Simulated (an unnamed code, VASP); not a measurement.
**Cr2N in VASP and in the unnamed code**

```xyz
9
Lattice="4.8110 0.0000 0.0000 -2.4055 4.1665 0.0000 0.0000 0.0000 4.4774" Properties=species:S:1:pos:R:3 pbc="T T T"
Cr    1.6023    0.0000    1.1153
Cr   -0.8012    1.3876    1.1153
Cr    1.6044    2.7788    1.1153
Cr   -1.6044    2.7788    3.3621
Cr    3.2087    0.0000    3.3621
Cr    0.8012    1.3876    3.3621
N     0.0000    2.7776    2.2387
N     2.4055    1.3888    2.2387
N     0.0000    0.0000    0.0000
```

Alike in both runs: task relaxation of cell and atoms; functional PBEsol; k mesh 6 × 6 × 4; occupations gaussian, width 0.1 eV; no spin polarisation.

```csv
,VASP,unnamed code
version,VASP 6.6.1,unnamed code
potentials or method,"VASP PAW PBE potentials, release 64 (Cr_pv, N)","scalar-relativistic, plane waves, PAW"
plane-wave cutoff (eV),600,420
valence electrons in the cell,87,99
```

|  | VASP | unnamed code | unnamed code less VASP |
| --- | --- | --- | --- |
| gap on the k mesh at the Fermi level, each at its own relaxed structure (eV) | none | none | - |
| relaxed volume (Å³/atom) | 9.34 | 9.35 | +0.004 |
| relaxed length of the cell vector where the two differ most in proportion (Å) | 4.732 | 4.733 | +0.0011 |

VASP's potentials were made for PBE, not for PBEsol. A gap of «none» marks a metal or a gap that the smearing closes. VASP's potentials hold 87 valence electrons a cell and the unnamed code's 99, so a difference there can come from the potentials and not from the codes.

Cost of the runs:

|  | VASP | unnamed code |
| --- | --- | --- |
| wall time | not given | 33 s |
| run on | 1 core | 2 threads |
| processor | virtual AMD Turin | Intel Xeon Platinum 8259CL (Skylake/Cascade Lake) |
| launch command | `mpirun -np 1 vasp_std > vasp.out` | `dft run input.yaml --threads 2 --pin off --max-ram 5120MiB --backend cpu --events-out ev --progress --plain --runs-dir out` |

Each run was timed once on a shared host, so it is rough. The unnamed code's time covers its whole relaxation, of 6 steps. The unnamed code was a development build. These times show the scale of the cost.
